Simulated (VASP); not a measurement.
# AgCl (P6_3/mmc) in VASP: notebook, part 3 of 4

VASP 6.6.1.

## (6) Single point, PBE

INCAR

```
  PREC = Accurate
  ENCUT = 500
  EDIFF = 1E-6
  ISMEAR = 0
  SIGMA = 0.01
  LREAL = F
  LASPH = T
  NELM = 120
  ALGO = Normal
  ISIF = 2
  LWAVE = F
  LCHARG = F
  GGA = PE
  NBANDS = 26
  GGA_COMPAT = F
```

KPOINTS

```
Automatic mesh
0
Gamma
  6 6 4
```

POSCAR

```
AgCl
1.0
    4.0048622527      0.0000000000      0.0000000000
   -2.0024311263      3.4683124495      0.0000000000
    0.0000000000      0.0000000000      6.2010356586
Ag Cl
2 2
Direct
    0.0000000000      0.0000000000      0.0000000000
    0.0000000000      0.0000000000      0.5000000000
    0.3333333333      0.6666666667      0.2500000000
    0.6666666667      0.3333333333      0.7500000000
```

Potentials or basis: VASP PAW PBE potentials, release 64 (Ag, Cl).

The run is started by

```console
> cat potpaw_PBE.64/Ag/POTCAR potpaw_PBE.64/Cl/POTCAR > POTCAR
> mpirun -np 1 vasp_std > vasp.out
```

OUTCAR:

```text
PREC = Accurate
   ENCUT = 500
   EDIFF = 1E-6
   ISMEAR = 0
   LREAL = F
   LASPH = T
   NELM = 120
   ISIF = 2
   GGA = PE

 ion  position               nearest neighbor table
   1  0.000  0.000  0.000-   3 2.78   4 2.78   3 2.78   4 2.78   4 2.78   3 2.78   2 3.10   2 3.10

   2  0.000  0.000  0.500-   3 2.78   4 2.78   3 2.78   4 2.78   4 2.78   3 2.78   1 3.10   1 3.10

   3  0.333  0.667  0.250-   1 2.78   2 2.78   1 2.78   2 2.78   1 2.78   2 2.78
   4  0.667  0.333  0.750-   1 2.78   2 2.78   1 2.78   2 2.78   1 2.78   2 2.78

  LATTYP: Found a hexagonal cell.
 ALAT       =     4.0048622527
 C/A-ratio  =     1.5483767649

  Lattice vectors:

 A1 = (   4.0048622527,   0.0000000000,   0.0000000000)
 A2 = (  -2.0024311263,   3.4683124495,   0.0000000000)
 A3 = (   0.0000000000,   0.0000000000,   6.2010356586)

Analysis of symmetry for initial positions (statically):
=====================================================================
 Subroutine PRICEL returns:
 Original cell was already a primitive cell.

 Routine SETGRP: Setting up the symmetry group for a
 hexagonal supercell.

 Subroutine GETGRP returns: Found 24 space group operations
 (whereof 12 operations were pure point group operations)
 out of a pool of 24 trial point group operations.

The static configuration has the point symmetry D_3d.
 The point group associated with its full space group is D_6h.

Analysis of symmetry for dynamics (positions and initial velocities):
=====================================================================
 Subroutine PRICEL returns:
 Original cell was already a primitive cell.

 Routine SETGRP: Setting up the symmetry group for a
 hexagonal supercell.

 Subroutine GETGRP returns: Found 24 space group operations
 (whereof 12 operations were pure point group operations)
 out of a pool of 24 trial point group operations.

The dynamic configuration has the point symmetry D_3d.
 The point group associated with its full space group is D_6h.

 Subroutine INISYM returns: Found 24 space group operations
 (whereof 12 operations are pure point group operations),
 and found     1 'primitive' translations

----------------------------------------------------------------------------------------

                                     Primitive cell

  volume of cell :      86.1331

  direct lattice vectors                    reciprocal lattice vectors
     4.004862253  0.000000000  0.000000000     0.249696478  0.144162329  0.000000000
    -2.002431126  3.468312449  0.000000000     0.000000000  0.288324658  0.000000000
     0.000000000  0.000000000  6.201035659     0.000000000  0.000000000  0.161263385

  length of vectors
     4.004862253  4.004862253  6.201035659     0.288324658  0.288324658  0.161263385

  position of ions in fractional coordinates (direct lattice)
     0.000000000  0.000000000  0.000000000
     0.000000000  0.000000000  0.500000000
     0.333333333  0.666666667  0.250000000
     0.666666667  0.333333333  0.750000000

  ion indices of the primitive-cell ions
   primitive index   ion index
                 1           1
                 2           2
                 3           3
                 4           4

[... 20 lines left out ...]

 Subroutine IBZKPT returns following result:
 ===========================================

 Found     21 irreducible k-points:

 Following reciprocal coordinates:
            Coordinates               Weight
  0.000000  0.000000  0.000000      1.000000
  0.166667 -0.000000  0.000000      6.000000
  0.333333 -0.000000  0.000000      6.000000
  0.500000 -0.000000  0.000000      3.000000
  0.166667  0.166667  0.000000      6.000000
  0.333333  0.166667  0.000000     12.000000
[... 13 lines left out ...]
  0.333333  0.166667  0.500000     12.000000
  0.333333  0.333333  0.500000      2.000000
   k-points           NKPTS =     21   k-points in BZ     NKDIM =     21   number of bands    NBANDS=     26
   number of dos      NEDOS =    301   number of ions     NIONS =      4
   total plane-waves  NPLWV =  43200
   dimension x,y,z NGX =    30 NGY =   30 NGZ =   48
   dimension x,y,z NGXF=    60 NGYF=   60 NGZF=   96
   ions per type =               2   2
   NGX,Y,Z   is equivalent  to a cutoff of  12.45, 12.45, 12.87 a.u.
   NGXF,Y,Z  is equivalent  to a cutoff of  24.91, 24.91, 25.74 a.u.
 SYSTEM =  unknown system
   PREC   = accura    normal or accurate (medium, high low for compatibility)
   ISTART =      0    job   : 0-new  1-cont  2-samecut
   ICHARG =      2    charge: 1-file 2-atom 10-const
   ISPIN  =      1    spin polarized calculation?
   LNONCOLLINEAR =      F non collinear calculations
   LSORBIT =      F    spin-orbit coupling
   LASPH  =      T    aspherical Exc in radial PAW
   ENCUT  =  500.0 eV  36.75 Ry    6.06 a.u.   7.30  7.30 11.31*2*pi/ulx,y,z
   NELM   =    120;   NELMIN=  2; NELMDL= -5     # of ELM steps
   EDIFF  = 0.1E-05   stopping-criterion for ELM
   LREAL  =      F    real-space projection
   EDIFFG = 0.1E-04   stopping-criterion for IOM
   NSW    =      0    number of steps for IOM
   IBRION =     -1    ionic relax: 0-MD 1-quasi-New 2-CG
   NFREE  =      0    steps in history (QN), initial steepest desc. (CG)
   ISIF   =      2    stress and relaxation
   ISYM   =      2    0-nonsym 1-usesym 2-fastsym
   POTIM  = 0.5000    time-step for ionic-motion
   TEBEG  =    0.0;   TEEND  =   0.0 temperature during run
   PSTRESS=    0.0 pullay stress
   NELECT =      36.0000    total number of electrons
   NUPDOWN=      -1.0000    fix difference up-down
   EMIN   =  10.00;   EMAX   =-10.00  energy-range for DOS
   EFERMI =   0.00;   METHOD = LEGACY
   ISMEAR =     0;   SIGMA  =   0.01  broadening in eV -4-tet -1-fermi 0-gaus
   EFERMI_NEDOS =   21; number of points for ismear=-14 and -15
   IALGO  =     38    algorithm
   IMIX   =      4    mixing-type and parameters
     AMIX     =   0.40;   BMIX     =  1.00
     AMIX_MAG =   1.60;   BMIX_MAG =  1.00
  volume/ion in A,a.u.               =      21.53       145.31
  Fermi-wavevector in a.u.,A,eV,Ry     =   1.224012  2.313047 20.384320  1.498205
  Thomas-Fermi vector in A             =   2.359102
   LORBIT       =      0    0 simple, 1 ext, 2 COOP (PROOUT), +10 PAW based schemes
   GGA     = PE    functional components
   LHFCALC =     F    Hartree Fock is set to
   AEXX    =    0.0000 exact exchange contribution
   IVDW    =     0    specifies the selected vdW correction
   LEPSILON=     F    determine dielectric tensor
   LRPA    =     F    only Hartree local field effects (RPA)
 non-spin polarized calculation
 Gauss-broadening in eV      SIGMA  =   0.01
  energy-cutoff  :      500.00
  volume of cell :       86.13
 maximum number of plane-waves:      2219
 NGX is ok and might be reduce to    30
   NGX = 15   NGY = 15   NGZ = 23

 number of electron      36.0000006 magnetization

 Free energy of the ion-electron system (eV)
  ---------------------------------------------------
  ext. energy  EPLUGINS =         0.00000000
  ---------------------------------------------------
  free energy    TOTEN  =       -10.78385104 eV

  energy without entropy =      -10.78385104  energy(sigma->0) =      -10.78385104

 E-fermi :   3.7024     XC(G=0):  -9.8782

 val. band max:        3.5887089200   @ k =   0.0000   0.0000   0.0000
 cond. band min:       4.4966923284   @ k =   0.0000   0.0000   0.0000
 fundamental gap:      0.9079834084
 Fermi energy:         3.7024047337

 k-point     1 :       0.0000    0.0000    0.0000
  band No.  band energies     occupation
      1     -11.3858      2.00000
      2     -10.9081      2.00000
      3      -1.3867      2.00000
      4      -0.6133      2.00000
      5      -0.6133      2.00000
      6       0.4403      2.00000
[... 598 lines left out ...]
     25      12.9660      0.00000
     26      12.9660      0.00000

------------------------ aborting loop because EDIFF is reached ----------------------------------------

  FORCE on cell =-STRESS in cart. coord.  units (eV):
  Direction    XX          YY          ZZ          XY          YZ          ZX
  --------------------------------------------------------------------------------------
  -------------------------------------------------------------------------------------
  Total        0.8706121      0.8706121      0.6985967      0.0000000      0.0000000      0.0000000
  in kB       16.1944143     16.1944143     12.9947240      0.0000000      0.0000000      0.0000000
  external PRESSURE =      15.1278508 kB  Pullay stress =       0.0000000 kB

 VOLUME and BASIS-vectors are now :
 -----------------------------------------------------------------------------
  energy-cutoff  :      500.00
  volume of cell :       86.13
      direct lattice vectors                 reciprocal lattice vectors
     4.004862253  0.000000000  0.000000000     0.249696478  0.144162329  0.000000000
    -2.002431126  3.468312449  0.000000000     0.000000000  0.288324658  0.000000000
     0.000000000  0.000000000  6.201035659     0.000000000  0.000000000  0.161263385

 POSITION                                       TOTAL-FORCE (eV/Angst)
 -----------------------------------------------------------------------------------
      0.00000      0.00000      0.00000        -0.000000     -0.000000      0.000000
      0.00000      0.00000      3.10052        -0.000000     -0.000000      0.000000
     -0.00000      2.31221      1.55026        -0.000000      0.000000      0.000000
      2.00243      1.15610      4.65078         0.000000     -0.000000     -0.000000
 -----------------------------------------------------------------------------------
    total drift:                               -0.000000      0.000000     -0.000000

  FREE ENERGIE OF THE ION-ELECTRON SYSTEM (eV)
  ---------------------------------------------------
  free  energy   TOTEN  =       -10.7838510354 eV

  energy  without entropy=      -10.7838510354  energy(sigma->0) =      -10.78385104
```

OSZICAR:

```text
N       E                     dE             d eps       ncg     rms          rms(c)
DAV:   1     0.231861343129E+03    0.23186E+03   -0.17004E+04  1092   0.123E+03
DAV:   2     0.162504701814E+01   -0.23024E+03   -0.21924E+03  1264   0.275E+02
DAV:   3    -0.110418037558E+02   -0.12667E+02   -0.12583E+02  1272   0.656E+01
DAV:   4    -0.111848739469E+02   -0.14307E+00   -0.14298E+00  1220   0.761E+00
DAV:   5    -0.111871798327E+02   -0.23059E-02   -0.23058E-02  1266   0.991E-01    0.880E+00
DAV:   6    -0.107877294616E+02    0.39945E+00   -0.71410E-01  1166   0.885E+00    0.597E+00
DAV:   7    -0.107875690280E+02    0.16043E-03   -0.32885E-01  1126   0.313E+00    0.248E+00
DAV:   8    -0.107835276321E+02    0.40414E-02   -0.16440E-02  1188   0.111E+00    0.481E-01
DAV:   9    -0.107837042400E+02   -0.17661E-03   -0.38159E-03  1238   0.560E-01    0.595E-02
DAV:  10    -0.107837936887E+02   -0.89449E-04   -0.16683E-04  1186   0.960E-02    0.378E-02
DAV:  11    -0.107838516619E+02   -0.57973E-04   -0.62848E-05  1102   0.558E-02    0.150E-02
DAV:  12    -0.107838510354E+02    0.62652E-06   -0.57569E-06  1308   0.292E-02
   1 F= -.10783851E+02 E0= -.10783851E+02  d E =-.567364E-60
```

stdout:

```text
POSCAR found type information on POSCAR AgCl
 POSCAR found :  2 types and       4 ions
 scaLAPACK will be used
 LDA part: xc-table for (Slater+PW92), standard interpolation
 POSCAR, INCAR and KPOINTS ok, starting setup
 FFT: planning ... GRIDC
 FFT: planning ... GRID_SOFT
 FFT: planning ... GRID
 WAVECAR not read
 entering main loop
```

Run time: 40 s. Hardware: 1 thread of Intel Xeon Platinum 8259CL at 2.50GHz (Skylake/Cascade Lake), shared host; peak memory 0.2 GiB.

What came out:

| Quantity | Value |
| --- | --- |
| Free energy | -10.7839 eV |
| Pressure | 1.5 GPa |
| Band gap on the k mesh | 0.91 eV |

Levels at points of the mesh, in eV from the valence-band top:
| k point | band 16 | band 17 | band 18 | band 19 | band 20 | band 21 |
| --- | --- | --- | --- | --- | --- | --- |
| (0.00, 0.00, 0.00) | -1.06 | 0.00 | 0.00 | 0.91 | 4.10 | 7.15 |
| (0.50, 0.00, 0.00) | -1.63 | -0.23 | -0.04 | 4.50 | 4.53 | 4.82 |
| (0.00, 0.00, 0.50) | -0.67 | -0.67 | -0.67 | 2.92 | 2.92 | 8.29 |
| (0.50, 0.00, 0.50) | -0.90 | -0.84 | -0.84 | 3.50 | 3.50 | 7.83 |

(Part 3 of 4 ends here.)
